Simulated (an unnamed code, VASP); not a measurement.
# N in VASP and in the unnamed code

File INCAR:

```
PREC = Accurate ; ENCUT = 600
EDIFF = 1E-6 ; ISMEAR = 0
SIGMA = 0.02 ; LREAL = F
LASPH = T ; NELM = 80
ALGO = Normal ; ISIF = 3
LWAVE = F ; LCHARG = F
GGA = PS ; IBRION = 2
NSW = 100 ; EDIFFG = -0.01
```

File KPOINTS:

```
regular mesh
0
Gamma
  6 6 4
```

File POSCAR:

```
N
1.0
    4.3692445818      0.0000000000      0.0000000000
   -2.1846222909      3.7838768032      0.0000000000
    0.0000000000      0.0000000000      7.4238152279
N
4
Direct
    0.3333333333      0.6666666667      0.3240881026
    0.3333333333      0.6666666667      0.1759118974
    0.6666666667      0.3333333333      0.8240881026
    0.6666666667      0.3333333333      0.6759118974
```

Input for the unnamed code:

```yaml
crystal:
  lattice:
    - [4.3692445818, 0.0, 0.0]
    - [-2.1846222909, 3.7838768032, 0.0]
    - [0.0, 0.0, 7.4238152279]
  atoms:
    - { symbol: "N", position: [0.3333333333, 0.6666666667, 0.3240881026] }
    - { symbol: "N", position: [0.3333333333, 0.6666666667, 0.1759118974] }
    - { symbol: "N", position: [0.6666666667, 0.3333333333, 0.8240881026] }
    - { symbol: "N", position: [0.6666666667, 0.3333333333, 0.6759118974] }
basis:
  ecutwfc: 420
kpoints:
  mp_grid: { grid: [6, 6, 4] }
hamiltonian:
  xc: pbesol
scf:
  occupations: { method: gaussian, width: 0.02 }
output:
  forces: true
  stress: true
  eigenvalues: true
relax:
  adjacent_minimum: "off"
  f_tol: 0.01
  max_steps: 80
  cell: { stress_tol: 0.05 }
```

Alike in both runs: task relaxation of cell and atoms; functional PBEsol; k mesh 6 × 6 × 4; occupations gaussian, width 0.02 eV; no spin polarisation.

|  | VASP | unnamed code |
| --- | --- | --- |
| version | VASP 6.6.1 | unnamed code |
| potentials or method | VASP PAW PBE potentials, release 64 (N) | scalar-relativistic, plane waves, PAW |
| plane-wave cutoff (eV) | 600 | 420 |
| valence electrons in the cell | 20 | 20 |

|  | VASP | unnamed code | unnamed code less VASP |
| --- | --- | --- | --- |
| gap on the k mesh at the Fermi level, each at its own relaxed structure (eV) | 6.90 | 7.40 | +0.508 |
| relaxed volume (Å³/atom) | 26.71 | 30.68 | +3.975 |
| relaxed length of the cell vector where the two differ most in proportion (Å) | 6.908 | 7.424 | +0.5155 |

VASP's potentials were made for PBE, not for PBEsol. One of these differences is far larger than is usual between the two programs; its cause wasn't traced.

Noted on VASP's run: the standard files for N, O and F lose accuracy on very short bonds.
